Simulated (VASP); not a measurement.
Wanted: the native input for a VASP 6.6.1 run.

| Quantity | Value |
| --- | --- |
| Task | single point |
| Functional | PBE |
| Potentials or basis | VASP PAW PBE potentials, release 64 (Lu, Si, N) |
| Cutoff | 520 eV |
| k mesh | 6 × 6 × 4 |
| Occupations | gaussian, width 0.1 eV |
| Spin | no spin polarisation |
| Dipole correction | no |
| Further INCAR settings | ALGO = Normal; EDIFF = 1e-06; NBANDS = 28 |

The structure of LuSiN2 lies in POSCAR:

```
LuSiN2
1.0
    3.4450162200      0.0000000000      0.0000000000
   -1.7225081100      2.9834715600      0.0000000000
    0.0000000000      0.0000000000      4.7779241700
Lu Si N
1 1 2
Direct
    0.0000000000      0.0000000000      0.5000000000
    0.0000000000      0.0000000000      0.0000000000
    0.6666666700      0.3333333300      0.2597459900
    0.3333333300      0.6666666700      0.7402540100
```

The cell was generated, and may not be a known phase.

These files were run (other wordings do the same):

INCAR

```
PREC = Accurate
ENCUT = 520
EDIFF = 1E-6
ISMEAR = 0
SIGMA = 0.1
LREAL = False
LASPH = True
NELM = 80
ALGO = Normal
ISIF = 2
LWAVE = False
LCHARG = False
GGA = PE
NBANDS = 28
```

KPOINTS

```
Automatic mesh
0
Gamma
  6 6 4
```

Potentials or basis: VASP PAW PBE potentials, release 64 (Lu, Si, N).

Launch:

```sh
$ cat potpaw_PBE.64/Lu/POTCAR potpaw_PBE.64/Si/POTCAR potpaw_PBE.64/N/POTCAR > POTCAR
$ mpirun -np 1 vasp_std > vasp.out
```

Results of the run:

The pressure is 5.3 GPa and the largest force is 2.225 eV/Å. The band gap on the k mesh is zero (an odd number of electrons rules out a gap without spin polarisation).

Caveat: the stress differs along the axes, from -19 to 54 GPa; spin-orbit coupling is left out, which moves the levels of the heavy elements; an odd number of electrons without spin polarisation forces a metal; a magnetic or distorted state may lie lower.

Wall time 17 s on 1 thread of Intel(R) Xeon(R) 6975P-C (Granite Rapids) (shared host), peak memory 0.2 GiB.
